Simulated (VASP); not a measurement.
A run of VASP 6.6.1 is set up as follows.

The input INCAR:

```
PREC = Accurate
ENCUT = 600
EDIFF = 1E-6
ISMEAR = 0
SIGMA = 0.15
LREAL = F
LASPH = T
NELM = 120
ALGO = Normal
ISIF = 2
LWAVE = F
LCHARG = F
GGA = PS
NBANDS = 15
GGA_COMPAT = F
```

Contents of KPOINTS:

```
Automatic mesh
0
Gamma
  14 14 14
```

Contents of POSCAR:

```
TiC
1.0
    0.0000000000      2.1593000000      2.1808930000
    2.1593000000      0.0000000000      2.1808930000
    2.1593000000      2.1593000000      0.0000000000
Ti C
1 1
Direct
    0.0000000000      0.0000000000      0.0000000000
    0.5000000000      0.5000000000      0.5000000000
```

Potentials or basis: VASP PAW PBE potentials, release 64 (Ti_sv, C).

The run is started by

```sh
$ cat potpaw_PBE.64/Ti_sv/POTCAR potpaw_PBE.64/C/POTCAR > POTCAR
$ mpirun -np 1 vasp_std > vasp.out
```

Task: Estimate the pressure.

Result: -6.8 GPa.

Task: What does it give for the band gap on the k mesh?

Result: Zero (bands 8 and 9 overlap by 1.12 eV).

Stress tensor (GPa, compression positive):
```
-5.56  0.00  0.00
 0.00 -5.56  0.00
 0.00  0.00 -9.25
```

Caveat: the cell stands under tension; the PAW data sets were made with another functional, which shifts forces and pressure a little.

Time and hardware: the PBEsol single point behind this (2 atoms in its input) took 1.7 min (wall time) on one MPI rank of Intel Xeon 8481C. The host was shared, so the time is rough.
